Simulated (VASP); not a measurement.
# Li (C2/m) in VASP: single point with r2SCAN

Aim: the single point of Li with r2SCAN.

Program: VASP 6.6.1. These are calculated values, not measurements. Logs are shortened: lines on timing, memory, paths and dates and some standing lists are left out, and cuts for length are marked.

### Step 1. The cell of the first run

The typed cell holds 1 atom: a = 2.975 Å, b = 2.975 Å, c = 2.977 Å, α = 109.82°, β = 109.82°, γ = 108.88°.

### Step 2. Single point, r2SCAN

Input file POSCAR:

```
Li
1.0
    1.7296473779     -2.4204399388     -0.0465836325
    1.7296473779      2.4204399388     -0.0465836325
   -1.6697199547      0.0000000000      2.4647053725
Li
1
Direct
    0.5000000000      0.5000000000      0.5000000000
```

Input file INCAR.step1:

```
PREC = Accurate
ENCUT = 520
ISMEAR = 0
SIGMA = 0.1
LREAL = False
LASPH = True
NELM = 100
NBANDS = 8
GGA = PE
ALGO = Normal
EDIFF = 1E-4
LWAVE = True
LCHARG = False
```

Input file INCAR.step2:

```
PREC = Accurate
ENCUT = 520
EDIFF = 1E-6
ISMEAR = 0
SIGMA = 0.1
LREAL = False
LASPH = True
NELM = 100
ALGO = Normal
ISIF = 2
LWAVE = False
LCHARG = False
METAGGA = R2SCAN
LMIXTAU = True
NBANDS = 8
ISTART = 1
```

Input file KPOINTS:

```
regular mesh
0
Gamma
  22 22 22
```

Potentials or basis: VASP PAW PBE potentials, release 64 (Li_sv).

On the command line:

```console
cat potpaw_PBE.64/Li_sv/POTCAR > POTCAR
cp INCAR.step1 INCAR
mpirun -np 1 vasp_std > vasp.out
cp INCAR.step2 INCAR
mpirun -np 1 vasp_std > vasp.out
```

OUTCAR:

```text
PREC = Accurate
   ENCUT = 520
   EDIFF = 1E-6
   ISMEAR = 0
   LREAL = False
   LASPH = True
   NELM = 100
   ISIF = 2
   METAGGA = R2SCAN
   ISTART = 1

 ion  position               nearest neighbor table
   1  0.500  0.500  0.500-

  Warning from LATTYP: Got some problem with cell dimensions!
  Tried to take original basis but could not verify dimensions!
  LATTYP: Found a base centered monoclinic cell.
 ALAT       =     3.4605491395
 B/A-ratio  =     1.3988762137
 C/A-ratio  =     0.8585308555
 COS(beta)  =    -0.5806411279

  Lattice vectors:

 A1 = (  -1.7296473779,   2.4204399388,   0.0465836325)
 A2 = (  -1.7296473779,  -2.4204399388,   0.0465836325)
 A3 = (   1.7895748011,   0.0000000000,   2.3715381075)

Analysis of symmetry for initial positions (statically):
=====================================================================
 Subroutine PRICEL returns:
 Original cell was already a primitive cell.

 Routine SETGRP: Setting up the symmetry group for a
 base centered monoclinic supercell.

 Subroutine GETGRP returns: Found  4 space group operations
 (whereof  4 operations were pure point group operations)
 out of a pool of  4 trial point group operations.

The static configuration has the point symmetry C_2h.

Analysis of symmetry for dynamics (positions and initial velocities):
=====================================================================
 Subroutine PRICEL returns:
 Original cell was already a primitive cell.

 Routine SETGRP: Setting up the symmetry group for a
 base centered monoclinic supercell.

 Subroutine GETGRP returns: Found  4 space group operations
 (whereof  4 operations were pure point group operations)
 out of a pool of  4 trial point group operations.

The dynamic configuration has the point symmetry C_2h.

 Subroutine INISYM returns: Found  4 space group operations
 (whereof  4 operations are pure point group operations),
 and found     1 'primitive' translations

----------------------------------------------------------------------------------------

                                     Primitive cell

  volume of cell :      20.2605

  direct lattice vectors                    reciprocal lattice vectors
     1.729647378 -2.420439939 -0.046583632     0.294448608 -0.206574017  0.199474843
     1.729647378  2.420439939 -0.046583632     0.294448608  0.206574017  0.199474843
    -1.669719955  0.000000000  2.464705373     0.011130325  0.000000000  0.413268270

  length of vectors
     2.975294873  2.975294873  2.977034985     0.411294323  0.411294323  0.413418126

  position of ions in fractional coordinates (direct lattice)
     0.500000000  0.500000000  0.500000000

  ion indices of the primitive-cell ions
   primitive index   ion index
                 1           1

----------------------------------------------------------------------------------------

 KPOINTS: regular mesh

Automatic generation of k-mesh.
 Grid dimensions read from file:
 generate k-points for:   22   22   22

 Generating k-lattice:

  Cartesian coordinates                     Fractional coordinates (reciprocal lattice)
     0.013384028 -0.009389728  0.009067038     0.045454545  0.000000000 -0.000000000
     0.013384028  0.009389728  0.009067038     0.000000000  0.045454545 -0.000000000
     0.000505924  0.000000000  0.018784921    -0.000000000 -0.000000000  0.045454545

  Length of vectors
     0.018695196  0.018695196  0.018791733

  Shift w.r.t. Gamma in fractional coordinates (k-lattice)
     0.000000000  0.000000000  0.000000000

 Subroutine IBZKPT returns following result:
 ===========================================

 Found   2796 irreducible k-points:

 Following reciprocal coordinates:
            Coordinates               Weight
  0.000000  0.000000  0.000000      1.000000
  0.045455  0.000000 -0.000000      4.000000
  0.090909  0.000000 -0.000000      4.000000
  0.136364 -0.000000  0.000000      4.000000
  0.181818  0.000000  0.000000      4.000000
  0.227273  0.000000  0.000000      4.000000
[... 16 lines left out ...]
  0.500000  0.045455  0.000000      4.000000
 -0.454545  0.045455 -0.000000      4.000000
 [... further k-points ...]
   k-points           NKPTS =   2796   k-points in BZ     NKDIM =   2796   number of bands    NBANDS=      8
   number of dos      NEDOS =    301   number of ions     NIONS =      1
   total plane-waves  NPLWV =  13824
   dimension x,y,z NGX =    24 NGY =   24 NGZ =   24
   dimension x,y,z NGXF=    48 NGYF=   48 NGZF=   48
   ions per type =               1
   NGX,Y,Z   is equivalent  to a cutoff of  13.41, 13.41, 13.40 a.u.
   NGXF,Y,Z  is equivalent  to a cutoff of  26.82, 26.82, 26.80 a.u.
 SYSTEM =  unknown system
   PREC   = accura    normal or accurate (medium, high low for compatibility)
   ISTART =      1    job   : 0-new  1-cont  2-samecut
   ICHARG =      0    charge: 1-file 2-atom 10-const
   ISPIN  =      1    spin polarized calculation?
   LNONCOLLINEAR =      F non collinear calculations
   LSORBIT =      F    spin-orbit coupling
   LASPH  =      T    aspherical Exc in radial PAW
   ENCUT  =  520.0 eV  38.22 Ry    6.18 a.u.   5.53  5.53  5.54*2*pi/ulx,y,z
   NELM   =    100;   NELMIN=  2; NELMDL=  0     # of ELM steps
   EDIFF  = 0.1E-05   stopping-criterion for ELM
   LREAL  =      F    real-space projection
   EDIFFG = 0.1E-04   stopping-criterion for IOM
   NSW    =      0    number of steps for IOM
   IBRION =     -1    ionic relax: 0-MD 1-quasi-New 2-CG
   NFREE  =      0    steps in history (QN), initial steepest desc. (CG)
   ISIF   =      2    stress and relaxation
   ISYM   =      2    0-nonsym 1-usesym 2-fastsym
   POTIM  = 0.5000    time-step for ionic-motion
   TEBEG  =    0.0;   TEEND  =   0.0 temperature during run
   PSTRESS=    0.0 pullay stress
   NELECT =       3.0000    total number of electrons
   NUPDOWN=      -1.0000    fix difference up-down
   EMIN   =  10.00;   EMAX   =-10.00  energy-range for DOS
   EFERMI =   0.00;   METHOD = LEGACY
   ISMEAR =     0;   SIGMA  =   0.10  broadening in eV -4-tet -1-fermi 0-gaus
   EFERMI_NEDOS =   21; number of points for ismear=-14 and -15
   IALGO  =     38    algorithm
   IMIX   =      4    mixing-type and parameters
     AMIX     =   0.40;   BMIX     =  1.00
     AMIX_MAG =   1.60;   BMIX_MAG =  1.00
  volume/ion in A,a.u.               =      20.26       136.72
  Fermi-wavevector in a.u.,A,eV,Ry     =   0.866095  1.636681 10.205999  0.750120
  Thomas-Fermi vector in A             =   1.984434
   LORBIT       =      0    0 simple, 1 ext, 2 COOP (PROOUT), +10 PAW based schemes
   METAGGA = R2SCAN    functional components
   LHFCALC =     F    Hartree Fock is set to
   AEXX    =    0.0000 exact exchange contribution
   IVDW    =     0    specifies the selected vdW correction
   LEPSILON=     F    determine dielectric tensor
   LRPA    =     F    only Hartree local field effects (RPA)
 non-spin polarized calculation
 Gauss-broadening in eV      SIGMA  =   0.10
  energy-cutoff  :      520.00
  volume of cell :       20.26
 maximum number of plane-waves:       566
 NGX is ok and might be reduce to    24

 number of electron       3.0000000 magnetization

 Free energy of the ion-electron system (eV)
  ---------------------------------------------------
  ext. energy  EPLUGINS =         0.00000000
  ---------------------------------------------------
  free energy    TOTEN  =        -2.38092981 eV

  energy without entropy =       -2.37875206  energy(sigma->0) =       -2.37984094

 E-fermi :   0.6413     XC(G=0):  -7.4500

 val. band max:        0.6404052026   @ k =  -0.1818   0.0909   0.4545
 cond. band min:       0.6430186814   @ k =   0.3182  -0.0000   0.5000
 fundamental gap:      0.0026134788
 Fermi energy:         0.6412698507

 k-point     1 :       0.0000    0.0000    0.0000
  band No.  band energies     occupation
      1     -47.4191      2.00000
      2      -3.2491      2.00000
      3      16.8926      0.00000
      4      16.9617      0.00000
      5      16.9772      0.00000
      6      21.0943      0.00000
      7      21.0970      0.00000
      8      21.3851      0.00000

 k-point     2 :       0.0455    0.0000   -0.0000
  band No.  band energies     occupation
      1     -47.4187      2.00000
      2      -3.2064      2.00000
      3      16.5858      0.00000
      4      16.6990      0.00000
      5      16.8401      0.00000
      6      20.5330      0.00000
      7      20.6188      0.00000
      8      21.6168      0.00000

 k-point     3 :       0.0909    0.0000   -0.0000
  band No.  band energies     occupation
      1     -47.4175      2.00000
      2      -3.0787      2.00000
      3      15.5498      0.00000
      4      16.0809      0.00000
      5      16.5974      0.00000
      6      19.6409      0.00000
      7      19.6664      0.00000
      8      21.3793      0.00000

 k-point     4 :       0.1364   -0.0000    0.0000
  band No.  band energies     occupation
      1     -47.4156      2.00000
      2      -2.8656      2.00000
      3      14.0713      0.00000
      4      15.3623      0.00000
      5      16.2249      0.00000
      6      18.7430      0.00000
      7      19.1407      0.00000
      8      21.2026      0.00000

 k-point     5 :       0.1818    0.0000    0.0000
  band No.  band energies     occupation
      1     -47.4131      2.00000
      2      -2.5671      2.00000
      3      12.4470      0.00000
      4      14.6590      0.00000
      5      15.7733      0.00000
      6      17.9137      0.00000
      7      18.8877      0.00000
      8      21.2841      0.00000
[... 177 lines left out ...]
 k-point    22 :       0.4545    0.0455    0.0000
  band No.  band energies     occupation
      1     -47.3984      2.00000
      2       0.8680      0.00135
      3       4.2246      0.00000
      4      11.9605      0.00000
      5      13.1750      0.00000
      6      15.9574      0.00000
      7      19.2357      0.00000
      8      25.0929      0.00000

 k-point    23 :       0.5000    0.0455    0.0000
  band No.  band energies     occupation
      1     -47.3984      2.00000
      2       0.8705      0.00119
      3       4.2212      0.00000
      4      11.9661      0.00000
      5      13.1693      0.00000
      6      15.9570      0.00000
      7      19.2274      0.00000
      8      24.9780      0.00000

 k-point    24 :      -0.4545    0.0455   -0.0000
  band No.  band energies     occupation
      1     -47.3992      2.00000
      2       0.4123      1.99880
      3       4.8844      0.00000
      4      12.0746      0.00000
      5      13.2636      0.00000
      6      16.0617      0.00000
      7      19.1546      0.00000
      8      24.3321      0.00000

 [... further k-points ...]

------------------------ aborting loop because EDIFF is reached ----------------------------------------

  FORCE on cell =-STRESS in cart. coord.  units (eV):
  Direction    XX          YY          ZZ          XY          YZ          ZX
  --------------------------------------------------------------------------------------
  -------------------------------------------------------------------------------------
  Total        0.0170469      0.0161611      0.0185136      0.0000000      0.0000000      0.0040234
  in kB        1.3480512      1.2780063      1.4640335      0.0000000      0.0000000      0.3181695
  external PRESSURE =       1.3633637 kB  Pullay stress =       0.0000000 kB

 VOLUME and BASIS-vectors are now :
 -----------------------------------------------------------------------------
  energy-cutoff  :      520.00
  volume of cell :       20.26
      direct lattice vectors                 reciprocal lattice vectors
     1.729647378 -2.420439939 -0.046583632     0.294448608 -0.206574017  0.199474843
     1.729647378  2.420439939 -0.046583632     0.294448608  0.206574017  0.199474843
    -1.669719955  0.000000000  2.464705373     0.011130325  0.000000000  0.413268270

 POSITION                                       TOTAL-FORCE (eV/Angst)
 -----------------------------------------------------------------------------------
      0.89479      0.00000      1.18577         0.000000     -0.000000      0.000000
 -----------------------------------------------------------------------------------
    total drift:                                0.000000     -0.000000     -0.000000

  FREE ENERGIE OF THE ION-ELECTRON SYSTEM (eV)
  ---------------------------------------------------
  free  energy   TOTEN  =        -2.3809298104 eV

  energy  without entropy=       -2.3787520649  energy(sigma->0) =       -2.37984094
```

It took 5.9 min on 1 thread of Intel Xeon 6975P-C (Granite Rapids), shared host; peak memory 0.43 GiB.

What came out:

```yaml
Free_energy: -2.3809 eV
Band_gap_on_the_k_mesh: zero (an odd number of electrons rules out a gap without spin polarisation)
```

Levels at points of the mesh, in eV from the Fermi level:
| k point | band 1 | band 2 | band 3 | band 4 | band 5 |
| --- | --- | --- | --- | --- | --- |
| (0.00, 0.00, 0.00) | -48.06 | -3.89 | 16.25 | 16.32 | 16.34 |
| (0.50, 0.00, 0.00) | -48.04 | 0.26 | 3.48 | 11.52 | 13.09 |
| (0.50, 0.50, 0.00) | -48.04 | 0.30 | 3.53 | 11.37 | 12.86 |
| (0.00, 0.00, 0.50) | -48.04 | 0.31 | 3.54 | 11.36 | 12.86 |
| (0.50, 0.00, 0.50) | -48.04 | 0.24 | 3.46 | 11.55 | 13.10 |
| (0.50, 0.50, 0.50) | -48.03 | 5.89 | 6.16 | 6.17 | 8.12 |

Caveat: the cutoff is under 1.25 times the usual one of these potentials, so pressure, stress and relaxed cells hold a basis-set (Pulay) error; the PAW data sets were made with another functional, which shifts forces and pressure a little.
